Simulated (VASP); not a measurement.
Write the native input for VASP 6.6.1 that does the following.

```
Task                   : relaxation of cell and atoms
Functional             : PBE
Potentials or basis    : VASP PAW PBE potentials, release 64 (Pt, C, Au, N)
Cutoff                 : 600 eV
k mesh                 : 6 × 6 × 6
Occupations            : gaussian, width 0.1 eV
Spin                   : collinear spin
Starting moments       : [0.0, 0.0, 0.0, 0.0, 0.0, 0.0, 0.0, 0.35, 0.0, 0.0, 0.0, 0.0, 0.0, 0.0] μB
Dipole correction      : no
Further INCAR settings : ALGO = Normal; EDIFF = 1e-06; IBRION = 2; EDIFFG = -0.01; NSW = 100; ISIF = 3
```

The structure of PtAuC6N6 lies in POSCAR:

```
PtAuC6N6
1.0
    0.0000000000      5.4593576078      5.4593576078
    5.4593576078      0.0000000000      5.4593576078
    5.4593576078      5.4593576078      0.0000000000
Pt C Au N
1 6 1 6
Direct
    0.5000000000      0.5000000000      0.5000000000
    0.7932470525      0.2067529475      0.2067529475
    0.2067529475      0.7932470525      0.2067529475
    0.2067529475      0.2067529475      0.7932470525
    0.2067529475      0.7932470525      0.7932470525
    0.7932470525      0.2067529475      0.7932470525
    0.7932470525      0.7932470525      0.2067529475
    0.0000000000      0.0000000000      0.0000000000
    0.6862202906      0.3137797094      0.3137797094
    0.3137797094      0.6862202906      0.3137797094
    0.3137797094      0.3137797094      0.6862202906
    0.3137797094      0.6862202906      0.6862202906
    0.6862202906      0.3137797094      0.6862202906
    0.6862202906      0.6862202906      0.3137797094
```

The input as run:

INCAR

```
PREC     = Accurate       # precision mode
ENCUT    = 600            # plane-wave cutoff, eV
EDIFF    = 1E-6           # SCF threshold, eV
ISMEAR   = 0              # smearing method
SIGMA    = 0.1            # smearing width, eV
LREAL    = False          # projectors in reciprocal space
LASPH    = True           # aspherical terms in the spheres
NELM     = 150            # most SCF steps
ALGO     = Normal         # electronic algorithm
ISIF     = 3              # what is computed and relaxed
LWAVE    = False          # write WAVECAR
LCHARG   = False          # write CHGCAR
ISPIN    = 2              # spin polarisation
MAGMOM   = 0 0 0 0 0 0 0 0.35 0 0 0 0 0 0 # initial moments
LORBIT   = 11             # projections on sites
LMAXMIX  = 4              # l up to which the mixer works
GGA      = PE             # functional
IBRION   = 2              # ionic algorithm
NSW      = 100            # ionic steps
EDIFFG   = -0.01          # ionic threshold
KPAR     = 4
```

KPOINTS

```
regular mesh
0
Gamma
  6 6 6
```

Potentials or basis: VASP PAW PBE potentials, release 64 (Pt, C, Au, N).

Launch:

```sh
$ cat potpaw_PBE.64/Pt/POTCAR potpaw_PBE.64/C/POTCAR potpaw_PBE.64/Au/POTCAR potpaw_PBE.64/N/POTCAR > POTCAR
$ mpirun -np 4 vasp_std > vasp.out
```

Results of the run:

- Relaxed volume: 23.28 Å³/atom
- Relaxed cell: a = 7.725 Å, b = 7.725 Å, c = 7.725 Å, α = 60.00°, β = 60.00°, γ = 60.00°
- Space group after relaxing (to 0.1 Å): Fm-3m (No. 225)
- Energy gained by relaxing: 0.3 meV/atom
- Ionic steps: 10
- Pressure after relaxing: 0.0 GPa
- Band gap on the k mesh: zero (filled and empty bands overlap)
- Net moment: 0.97 μB per cell
- Site moments: Pt -0.02; C +0.07; Au +0.45; N -0.01 μB
- Valence electrons inside the program's atomic spheres: Pt 9.44; C 2.52; Au 9.56; N 3.89

Caveat: a moment this small can come from the mesh or the smearing; spin-orbit coupling is left out, which moves the levels of the heavy elements.

Wall time 15 min on 4 MPI ranks on Intel(R) Xeon(R) 6975P-C (Granite Rapids) (shared host), peak memory 1.2 GiB a rank.
